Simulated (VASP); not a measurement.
# BaTiO3 (Amm2) in VASP: further runs

BaTiO3 is run at these levels: PBE; tasks: single point.

Program: VASP 6.6.1. These are calculated values, not measurements. Logs are shortened: lines on timing, memory, paths and dates and some standing lists are left out, and cuts for length are marked.

**1. The cell of the first run**

The structure is orthorhombic, space group Amm2 (No. 38). Conventional cell: a = 3.984 Å, b = 5.674 Å, c = 5.692 Å, α = 90.00°, β = 90.00°, γ = 90.00°. Within 3.7 Å of Ba (site symmetry mm2) lie 12 O at 2.80 to 2.89 Å and 8 Ti at 3.44 to 3.51 Å. Within 2.6 Å of Ti (site symmetry mm2) lie 6 O at 1.95 to 2.07 Å. O (site symmetry mm2) has 2 Ti at 1.99 Å within 2.6 Å. Within 2.6 Å of O (site symmetry m) lie 2 Ti at 1.95 to 2.07 Å.

**2. Single point, PBE**

The input, INCAR:

```
ALGO = Normal
EDIFF = 1E-7
ENCUT = 520
GGA = PE
ISIF = 2
ISMEAR = 0
LASPH = T
LCHARG = T
LELF = T
LREAL = F
LVHAR = T
LWAVE = F
NBANDS = 28
NELM = 60
PREC = Accurate
SIGMA = 0.02
```

The input, KPOINTS:

```
k-points
0
Gamma
  1 1 1
```

The input, POSCAR:

```
BaTiO3
1.0
    3.9841000000      0.0000000000      0.0000000000
    0.0000000000      2.8370500000      2.8458000000
    0.0000000000     -2.8370500000      2.8458000000
Ba Ti O
1 1 3
Direct
    0.0000000000      0.0000000000      0.0000000000
    0.5000000000      0.5079000000      0.5079000000
    0.0000000000      0.4921000000      0.4921000000
    0.5000000000      0.5025100000      0.9937100000
    0.5000000000      0.9937100000      0.5025100000
```

Potentials or basis: VASP PAW PBE potentials, release 64 (Ba_sv, Ti_sv, O).

Started as:

```
$ cat potpaw_PBE.64/Ba_sv/POTCAR potpaw_PBE.64/Ti_sv/POTCAR potpaw_PBE.64/O/POTCAR > POTCAR
$ mpirun -np 1 vasp_gam > vasp.out
```

OUTCAR:

```text
EDIFF = 1E-7
   ENCUT = 520
   GGA = PE
   ISIF = 2
   ISMEAR = 0
   LASPH = T
   LREAL = F
   NELM = 60
   PREC = Accurate

 ion  position               nearest neighbor table
   1  0.000  0.000  0.000-   3 2.80   4 2.82   5 2.82   4 2.82   5 2.82   4 2.84   5 2.84   5 2.84
                             4 2.84   3 2.84   3 2.84   3 2.89   2 3.44   2 3.44   2 3.47   2 3.47
   2  0.500  0.508  0.508-   4 1.95   5 1.95   3 1.99   3 1.99   5 2.07   4 2.07   1 3.44   1 3.44
                             1 3.47   1 3.47   1 3.47   1 3.47   1 3.51   1 3.51
   3  0.000  0.492  0.492-   2 1.99   2 1.99   1 2.80   1 2.84   1 2.84   1 2.89
   4  0.500  0.503  0.994-   2 1.95   2 2.07   1 2.82   1 2.82   1 2.84   1 2.84
   5  0.500  0.994  0.503-   2 1.95   2 2.07   1 2.82   1 2.82   1 2.84   1 2.84

  LATTYP: Found a base centered orthorhombic cell.
 ALAT       =     5.6741000000
 B/A-ratio  =     1.0030841896
 C/A-ratio  =     0.7021554079

  Lattice vectors:

 A1 = (   0.0000000000,   2.8370500000,  -2.8458000000)
 A2 = (   0.0000000000,   2.8370500000,   2.8458000000)
 A3 = (   3.9841000000,   0.0000000000,   0.0000000000)

Analysis of symmetry for initial positions (statically):
=====================================================================
 Subroutine PRICEL returns:
 Original cell was already a primitive cell.

 Routine SETGRP: Setting up the symmetry group for a
 base centered orthorhombic supercell.

 Subroutine GETGRP returns: Found  4 space group operations
 (whereof  4 operations were pure point group operations)
 out of a pool of  8 trial point group operations.

The static configuration has the point symmetry C_2v.

Analysis of symmetry for dynamics (positions and initial velocities):
=====================================================================
 Subroutine PRICEL returns:
 Original cell was already a primitive cell.

 Routine SETGRP: Setting up the symmetry group for a
 base centered orthorhombic supercell.

 Subroutine GETGRP returns: Found  4 space group operations
 (whereof  4 operations were pure point group operations)
 out of a pool of  8 trial point group operations.

The dynamic configuration has the point symmetry C_2v.

 Subroutine INISYM returns: Found  4 space group operations
 (whereof  4 operations are pure point group operations),
 and found     1 'primitive' translations

[... 77 lines left out ...]
   LREAL  =      F    real-space projection
   EDIFFG = 0.1E-05   stopping-criterion for IOM
   NSW    =      0    number of steps for IOM
   IBRION =     -1    ionic relax: 0-MD 1-quasi-New 2-CG
   NFREE  =      0    steps in history (QN), initial steepest desc. (CG)
   ISIF   =      2    stress and relaxation
   ISYM   =      2    0-nonsym 1-usesym 2-fastsym
   POTIM  = 0.5000    time-step for ionic-motion
   TEBEG  =    0.0;   TEEND  =   0.0 temperature during run
   PSTRESS=    0.0 pullay stress
   NELECT =      40.0000    total number of electrons
   NUPDOWN=      -1.0000    fix difference up-down
   EMIN   =  10.00;   EMAX   =-10.00  energy-range for DOS
   EFERMI =   0.00;   METHOD = LEGACY
   ISMEAR =     0;   SIGMA  =   0.02  broadening in eV -4-tet -1-fermi 0-gaus
   EFERMI_NEDOS =   21; number of points for ismear=-14 and -15
   IALGO  =     38    algorithm
   IMIX   =      4    mixing-type and parameters
     AMIX     =   0.40;   BMIX     =  1.00
     AMIX_MAG =   1.60;   BMIX_MAG =  1.00
  volume/ion in A,a.u.               =      12.87        86.83
  Fermi-wavevector in a.u.,A,eV,Ry     =   1.397283  2.640482 26.564002  1.952399
  Thomas-Fermi vector in A             =   2.520554
   LORBIT       =      0    0 simple, 1 ext, 2 COOP (PROOUT), +10 PAW based schemes
   GGA     = PE    functional components
   LHFCALC =     F    Hartree Fock is set to
   AEXX    =    0.0000 exact exchange contribution
   IVDW    =     0    specifies the selected vdW correction
   LEPSILON=     F    determine dielectric tensor
   LRPA    =     F    only Hartree local field effects (RPA)
 non-spin polarized calculation
 Gauss-broadening in eV      SIGMA  =   0.02
  energy-cutoff  :      520.00
  volume of cell :       64.33
 maximum number of plane-waves:       872
 NGX is ok and might be reduce to    30

 number of electron      39.9999996 magnetization

 Free energy of the ion-electron system (eV)
  ---------------------------------------------------
  ext. energy  EPLUGINS =         0.00000000
  ---------------------------------------------------
  free energy    TOTEN  =       -22.97903502 eV

  energy without entropy =      -22.97879328  energy(sigma->0) =      -22.97891415

 E-fermi :   4.9206     XC(G=0): -11.0642

 val. band max:        4.8779952727   @ k =   0.0000   0.0000   0.0000
 cond. band min:       4.9631908963   @ k =   0.0000   0.0000   0.0000
 fundamental gap:      0.0851956236
 Fermi energy:         4.9205930846

 k-point     1 :       0.0000    0.0000    0.0000
  band No.  band energies     occupation
      1     -53.6599      2.00000
      2     -29.9566      2.00000
      3     -29.8802      2.00000
      4     -29.6365      2.00000
      5     -21.0881      2.00000
      6     -12.0249      2.00000
[... 20 lines left out ...]
     27       9.1782      0.00000
     28      11.6543      0.00000

------------------------ aborting loop because EDIFF is reached ----------------------------------------

  FORCE on cell =-STRESS in cart. coord.  units (eV):
  Direction    XX          YY          ZZ          XY          YZ          ZX
  --------------------------------------------------------------------------------------
  -------------------------------------------------------------------------------------
  Total       20.9856901     23.0100848     18.7632314      0.0000000      0.0000000      0.0000000
  in kB      522.6395211    573.0561933    467.2901485      0.0000000      0.0000000      0.0000000
  external PRESSURE =     520.9952876 kB  Pullay stress =       0.0000000 kB

 VOLUME and BASIS-vectors are now :
 -----------------------------------------------------------------------------
  energy-cutoff  :      520.00
  volume of cell :       64.33
      direct lattice vectors                 reciprocal lattice vectors
     3.984100000  0.000000000  0.000000000     0.250997716  0.000000000  0.000000000
     0.000000000  2.837050000  2.845800000     0.000000000  0.176239404  0.175697519
     0.000000000 -2.837050000  2.845800000     0.000000000 -0.176239404  0.175697519

 POSITION                                       TOTAL-FORCE (eV/Angst)
 -----------------------------------------------------------------------------------
      0.00000      0.00000      0.00000         0.000000      0.000000      1.177378
      1.99205      0.00000      2.89076         0.000000      0.000000     22.585994
      0.00000      0.00000      2.80084         0.000000      0.000000     -6.675537
      1.99205     -1.39356      4.25794         0.000000      4.420232     -8.543917
      1.99205      1.39356      4.25794         0.000000     -4.420232     -8.543917
 -----------------------------------------------------------------------------------
    total drift:                                0.000000      0.000000     -0.000783

  FREE ENERGIE OF THE ION-ELECTRON SYSTEM (eV)
  ---------------------------------------------------
  free  energy   TOTEN  =       -22.9790350161 eV

  energy  without entropy=      -22.9787932826  energy(sigma->0) =      -22.97891415
```

Wall time 8.6 s (1 thread of Intel Xeon 6975P-C (Granite Rapids), shared host); peak memory 0.16 GiB.

Results:

```
Free energy   : -22.9790 eV
Pressure      : 52.1 GPa
Largest force : 22.586 eV/Å
```

Forces on the atoms (eV/Å):
```
Ba   0.000  0.000  1.177
Ti   0.000  0.000 22.586
O    0.000  0.000 -6.676
O    0.000  4.420 -8.544
O    0.000 -4.420 -8.544
```

Stress tensor (GPa, compression positive):
```
52.26  0.00  0.00
 0.00 57.31  0.00
 0.00  0.00 46.73
```

Levels at points of the mesh, in eV from the Fermi level:
```
           k point  band 17  band 18  band 19  band 20  band 21  band 22  band 23  band 24
(0.00, 0.00, 0.00)    -1.06    -0.47    -0.22    -0.04     0.04     0.23     0.43     2.28
```

Caveat: the k points lie up to 1.58 Å⁻¹ apart, too coarse for converged energies, forces and pressures; spin-orbit coupling is left out, which moves the levels of the heavy elements; forces of over 1 eV/Å act on the atoms, so gaps and moduli don't describe the material at rest.

**3. Single point, PBE**

The input, INCAR:

```
SYSTEM = BaTiO3
ALGO = Normal ; EDIFF = 1E-6
ENCUT = 520 ; GGA = PE
ISIF = 2 ; ISMEAR = 0
LASPH = .True. ; LCHARG = .False.
LREAL = .False. ; LWAVE = .False.
NBANDS = 28 ; NELM = 100
PREC = Accurate ; SIGMA = 0.02
```

The input, KPOINTS:

```
k-points
0
Gamma
  2 2 2
  0 0 0
```

POSCAR is that of step 2.

Potentials or basis: VASP PAW PBE potentials, release 64 (Ba_sv, Ti_sv, O).

Started as:

```
$ cat potpaw_PBE.64/Ba_sv/POTCAR potpaw_PBE.64/Ti_sv/POTCAR potpaw_PBE.64/O/POTCAR > POTCAR
$ mpirun -np 1 vasp_std > vasp.out
```

Wall time 7 s (1 thread of Intel Xeon 6975P-C (Granite Rapids), shared host); peak memory 0.17 GiB.

It converged, with:

```yaml
Free_energy: -39.2580 eV
Pressure: 6.0 GPa
Largest_force: 1.761 eV/Å
Band_gap_on_the_k_mesh: 1.48 eV (least direct gap 1.65 eV)
```

Forces on the atoms (eV/Å):
```
Ba   0.000  0.000  0.149
Ti   0.000  0.000  1.761
O    0.000  0.000 -0.528
O    0.000  0.256 -0.691
O    0.000 -0.256 -0.691
```

Stress tensor (GPa, compression positive):
```
6.50 0.00 0.00
0.00 6.21 0.00
0.00 0.00 5.38
```

Levels at points of the mesh, in eV from the valence-band top:
```csv
k point,band 18,band 19,band 20,band 21,band 22,band 23
"(0.00, 0.00, 0.00)",-0.26,-0.21,-0.18,1.48,1.51,1.59
"(0.50, 0.00, 0.00)",-1.85,-0.79,-0.75,1.65,3.24,3.26
"(0.00, 0.50, 0.00)",-1.77,-0.79,-0.73,1.66,3.20,3.21
"(0.50, 0.50, 0.00)",-0.88,-0.88,-0.09,3.21,3.25,3.61
"(0.00, 0.50, 0.50)",-0.94,-0.92,-0.12,3.20,3.23,3.58
"(0.50, 0.50, 0.50)",-0.02,0.00,0.00,3.85,3.86,3.88
```

Caveat: the k points lie up to 0.79 Å⁻¹ apart; spin-orbit coupling is left out, which moves the levels of the heavy elements; forces of over 1 eV/Å act on the atoms, so gaps and moduli don't describe the material at rest. A k mesh can miss the band edges.
